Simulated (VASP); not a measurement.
The system is SrO.

```xyz
4
Lattice="3.6486 0.0000 0.0000 -1.8243 3.1598 0.0000 0.0000 0.0000 5.9581" Properties=species:S:1:pos:R:3 pbc="T T T"
Sr    0.0000    0.0000    0.0000
Sr    0.0000    2.1065    2.9791
O     1.8243    1.0533    1.4895
O     1.8243    1.0533    4.4686
```

```yaml
Program: VASP 6.6.1
Task: relaxation of cell and atoms
Functional: r2SCAN
Potentials_or_basis: VASP PAW PBE potentials, release 64 (Sr_sv, O)
Cutoff: 600 eV
k_mesh: 6 × 6 × 6
Occupations: gaussian, width 0.02 eV
Spin: no spin polarisation
```

At the start: pressure -0.3 GPa; volume 17.17 Å³/atom.

Q: Where does the relaxation end?

A: Over 7 steps the energy falls by 30.9 meV/atom and the volume is 17.00 Å³/atom (-1.0 %); space group P6_3/mmc (No. 194, to 0.1 Å) before and after.

Step by step:
```
step  energy change (eV)  largest force (eV/Å)  pressure (GPa)  volume (Å³)
   1              0.0000                0.0000           -0.31        68.69
   2             -0.1224                0.0000           -0.29        68.27
   3             -0.1234                0.0000           -0.29        68.22
   4             -0.1234                0.0000           -0.29        68.23
   5             -0.1235                0.0000            0.11        67.93
   6             -0.1236                0.0000            0.00        68.01
   7             -0.1236                0.0000            0.00        68.00
```

Final structure:
```
Sr O
1.0
     3.55376    0.00000    0.00000
    -1.77688    3.07764    0.00000
     0.00000    0.00000    6.21756
Sr O
2 2
Direct
  0.00000 0.00000 0.00000
  0.33333 0.66667 0.50000
  0.66667 0.33333 0.25000
  0.66667 0.33333 0.75000
```

Caveat: the PAW data sets were made with another functional, which shifts forces and pressure a little.

Time and hardware: the r2SCAN cell relaxation behind this (4 atoms in its input) took 16 min of wall time on one MPI rank of Intel Xeon 6975P-C (Granite Rapids). The command was `mpirun -np 1 vasp_std > vasp.out`. The host was shared, so the time is rough.
